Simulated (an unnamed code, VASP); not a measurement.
**One calculation of AlCo, two programs**

The input INCAR:

```
SYSTEM = AlCo
ALGO = Fast ; EDIFF = 1E-7
ENCUT = 520 ; GGA = PE
ISIF = 2 ; ISMEAR = 0
LASPH = .True. ; LCHARG = .False.
LREAL = .False. ; LWAVE = .False.
NBANDS = 27 ; NELM = 80
PREC = Accurate ; SIGMA = 0.15
```

Contents of KPOINTS:

```
k-points
0
Gamma
  21 21 7
  0 0 0
```

File POSCAR:

```
AlCo
1.0
    0.0000000000     -2.8519024102      0.0000000000
    0.0000000000      0.0000000000     -2.8519024102
   10.5557072306      0.0000000000      0.0000000000
Al Co
3 3
Direct
    1.0000000000      1.0000000000      0.2026187508
    1.0000000000      1.0000000000      0.4727950969
    1.0000000000      1.0000000000      0.7429714430
    0.5000000000      0.5000000000      0.0675305777
    0.5000000000      0.5000000000      0.3377069238
    0.5000000000      0.5000000000      0.6078832699
```

Input for the unnamed code:

```yaml
crystal:
  lattice:
    - [0.0, -2.8519024102, 0.0]
    - [0.0, 0.0, -2.8519024102]
    - [10.5557072306, 0.0, 0.0]
  atoms:
    - { symbol: Al, position: [1.0, 1.0, 0.2026187508] }
    - { symbol: Al, position: [1.0, 1.0, 0.4727950969] }
    - { symbol: Al, position: [1.0, 1.0, 0.742971443] }
    - { symbol: Co, position: [0.5, 0.5, 0.0675305777] }
    - { symbol: Co, position: [0.5, 0.5, 0.3377069238] }
    - { symbol: Co, position: [0.5, 0.5, 0.6078832699] }
basis:
  ecutwfc: 420
kpoints:
  mp_grid: { grid: [21, 21, 7] }
hamiltonian:
  xc: pbe
scf:
  occupations: { method: gaussian, width: 0.15 }
output:
  forces: true
  stress: true
  eigenvalues: true
```

Alike in both runs: task single point; functional PBE; k mesh 21 × 21 × 7; occupations gaussian, width 0.15 eV; no spin polarisation.

```csv
,VASP,unnamed code
version,VASP 6.6.1,unnamed code
potentials or method,"VASP PAW PBE potentials, release 64 (Al, Co)","scalar-relativistic, plane waves, PAW"
plane-wave cutoff (eV),520,420
valence electrons in the cell,36,60
```

```csv
,VASP,unnamed code,unnamed code less VASP
gap on the k mesh at the Fermi level (eV),none,none,-
pressure (GPa),-5.7,-5.8,-0.04
"traceless stress, the component that is largest in VASP (GPa)",0.48,0.53,+0.048
rms of the force components (eV/Å),0.263,0.267,+0.0041
```

Atom by atom the forces differ by 0.004 eV/Å (rms over components). A gap of «none» marks a metal or a gap that the smearing closes. VASP's potentials hold 36 valence electrons a cell and the unnamed code's 60, so a difference there can come from the potentials and not from the codes.

How long it took:

- unnamed code: 17 s of wall time on 2 threads of an Intel Xeon 6975P-C (Granite Rapids), started by `dft run input.yaml --threads 2 --pin off --max-ram 5120MiB --backend cpu --events-out ev --progress --plain --runs-dir out`.

Each run was timed once on a shared host, so it is rough. A time includes anything else that the run computed. The unnamed code was a development build.
